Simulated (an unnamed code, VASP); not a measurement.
## TaAs in VASP and in the unnamed code

INCAR

```
SYSTEM = TaAs
ALGO = Normal
EDIFF = 1E-6
EDIFFG = -0.01
ENCUT = 600
GGA = CA
IBRION = 2
ISIF = 3
ISMEAR = -1
LASPH = .TRUE.
LCHARG = .FALSE.
LREAL = .FALSE.
LWAVE = .FALSE.
NELM = 100
NSW = 60
PREC = Accurate
SIGMA = 0.05
```

The input KPOINTS:

```
k-points
0
G
  11 11 11
  0 0 0
```

The input POSCAR:

```
TaAs
1.0
   -1.7218133622      1.7218133622      5.8679415361
    1.7218133622     -1.7218133622      5.8679415361
    1.7218133622      1.7218133622     -5.8679415361
Ta As
2 2
Direct
    0.4999673000      0.4999673000      0.0000000000
    0.2499673000      0.7499673000      0.5000000000
    0.0826321200      0.0826321200      0.0000000000
    0.8326321200      0.3326321200      0.5000000000
```

The input input.yaml:

```yaml
crystal:
  lattice:
    - [-1.7218133622, 1.7218133622, 5.8679415361]
    - [1.7218133622, -1.7218133622, 5.8679415361]
    - [1.7218133622, 1.7218133622, -5.8679415361]
  atoms:
    - { symbol: Ta, position: [0.4999673, 0.4999673, 0.0] }
    - { symbol: Ta, position: [0.2499673, 0.7499673, 0.5] }
    - { symbol: As, position: [0.08263212, 0.08263212, 0.0] }
    - { symbol: As, position: [0.83263212, 0.33263212, 0.5] }
hamiltonian:
  xc: lda
  pseudopotentials: { kind: paw }
kpoints:
  mp_grid: { grid: [11, 11, 11] }
scf:
  occupations: { method: fermi_dirac, width: 0.05 }
output:
  forces: true
  stress: true
relax:
  f_tol: 0.01
  max_steps: 40
  cell: { stress_tol: 0.05 }
```

Alike in both runs: task relaxation of cell and atoms; functional LDA; k mesh 11 × 11 × 11; occupations fermi-dirac, width 0.05 eV; no spin polarisation.

|  | VASP | unnamed code |
| --- | --- | --- |
| version | VASP 6.6.1 | unnamed code |
| potentials or method | VASP PAW LDA potentials, release 64 (Ta_pv, As) | unnamed-code PAW |
| plane-wave cutoff (eV) | 600 | 420 |
| valence electrons in the cell | 32 | 56 |

|  | VASP | unnamed code | unnamed code less VASP |
| --- | --- | --- | --- |
| relaxed volume (Å³/atom) | 16.78 | 16.68 | -0.096 |
| relaxed length of the cell vector where the two differ most in proportion (Å) | 6.251 | 6.239 | -0.0114 |

LDA's correlation is that of Perdew and Zunger in VASP and of Perdew and Wang (1992) in the unnamed code. VASP's potentials hold 32 valence electrons a cell and the unnamed code's 56, so a difference there can come from the potentials and not from the codes.

Neither program's run includes spin-orbit coupling. Noted on the unnamed code's run: the plane-wave basis is chosen anew once the cell has moved, so the energies of steps on either side of that aren't comparable.

Run times:

|  | VASP | unnamed code |
| --- | --- | --- |
| wall time | not given | 19 s |
| run on | 1 core | 2 threads |
| processor | AMD EPYC 9R45 (Zen 5) | AMD EPYC 9R45 (Zen 5) |
| launch command | `mpirun -np 1 vasp_std > vasp.out` | `dft run input.yaml --threads 2 --pin off --max-ram 5632MiB --backend cpu --events-out ev --progress --plain --runs-dir out` |

Each run was timed once on a host shared with other jobs, which can slow it. The unnamed code's time covers its whole relaxation, of 6 steps. The unnamed code was a development build. These times show the scale of the cost.
